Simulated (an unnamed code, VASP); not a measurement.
Two plane-wave programs on WS2

POSCAR

```
WS2
1.0
    3.1816189153      0.0000000000      0.0000000000
   -1.5908094576      2.7553628058      0.0000000000
    0.0000000000      0.0000000000     13.0673801601
W S
2 4
Direct
    0.3333333333      0.6666666667      0.2500000000
    0.6666666667      0.3333333333      0.7500000000
    0.3333333333      0.6666666667      0.6306574699
    0.6666666667      0.3333333333      0.1306574699
    0.3333333333      0.6666666667      0.8693425301
    0.6666666667      0.3333333333      0.3693425301
```

The input INCAR.step1:

```
ALGO = Normal
EDIFF = 1E-4
ENCUT = 520
GGA = PE
ISMEAR = 0
LASPH = T
LCHARG = F
LREAL = F
LWAVE = T
NBANDS = 35
NELM = 80
PREC = Accurate
SIGMA = 0.02
```

The input INCAR.step2:

```
ALGO = Normal
EDIFF = 1E-7
ENCUT = 520
ISIF = 2
ISMEAR = 0
ISTART = 1
LASPH = T
LCHARG = F
LMIXTAU = T
LREAL = F
LWAVE = F
METAGGA = R2SCAN
NBANDS = 35
NELM = 80
PREC = Accurate
SIGMA = 0.02
```

File KPOINTS:

```
k-points
0
Gamma
  12 12 2
```

Input for the unnamed code:

```yaml
crystal:
  lattice:
    - [3.1816189153, 0.0, 0.0]
    - [-1.5908094576, 2.7553628058, 0.0]
    - [0.0, 0.0, 13.0673801601]
  atoms:
    - { symbol: W, position: [0.3333333333, 0.6666666667, 0.25] }
    - { symbol: W, position: [0.6666666667, 0.3333333333, 0.75] }
    - { symbol: S, position: [0.3333333333, 0.6666666667, 0.6306574699] }
    - { symbol: S, position: [0.6666666667, 0.3333333333, 0.1306574699] }
    - { symbol: S, position: [0.3333333333, 0.6666666667, 0.8693425301] }
    - { symbol: S, position: [0.6666666667, 0.3333333333, 0.3693425301] }
basis:
  ecutwfc: 500
kpoints:
  mp_grid: { grid: [12, 12, 2] }
  band_path: { path: [VBM, CBM], npoints: 2 }
hamiltonian:
  xc: r2scan
scf:
  occupations: { method: gaussian, width: 0.02 }
output:
  forces: true
  stress: true
  eigenvalues: true
checkpoint:
  read: start.run
  write: ck
  compress: false
  write_wavefunctions: false
  write_every: 100000
```

Alike in both runs: task single point; functional r2SCAN; k mesh 12 × 12 × 2; occupations gaussian, width 0.02 eV; no spin polarisation.

```csv
,VASP,unnamed code
version,VASP 6.6.1,unnamed code
potentials or method,"VASP PAW PBE potentials, release 64 (W_sv, S)","scalar-relativistic, plane waves, PAW"
plane-wave cutoff (eV),520,500
valence electrons in the cell,52,52
```

|  | VASP | unnamed code | unnamed code less VASP |
| --- | --- | --- | --- |
| gap on the k mesh at the Fermi level (eV) | 1.38 | 1.37 | -0.009 |
| least direct gap on the mesh (eV) | 1.88 | 1.88 | -0.004 |
| pressure (GPa) | 0.2 | 0.0 | -0.17 |
| traceless stress, the component that is largest in VASP (GPa) | -0.05 | 0.00 | +0.057 |
| rms of the force components (eV/Å) | 0.010 | 0.000 | -0.0098 |

VASP's potentials were made for PBE, not for r2SCAN. Atom by atom the forces differ by 0.010 eV/Å (rms over components).

Spin-orbit coupling is off throughout.

How long it took:

|  | unnamed code | VASP |
| --- | --- | --- |
| wall time | 43 s | not given |
| run on | 1 thread | 1 core |
| processor | Arm Neoverse V1 | Intel Xeon 6975P-C (Granite Rapids) |
| launch command | `dft run input.yaml --threads 1 --pin off --max-ram 2560MiB --backend cpu --events-out ev --progress --plain --runs-dir out` | `mpirun -np 1 vasp_std > vasp.out` |

Each run was timed once on a host shared with other jobs, which can slow it. A run may also have computed things that aren't shown. The unnamed code was a development build. These times show the scale of the cost.
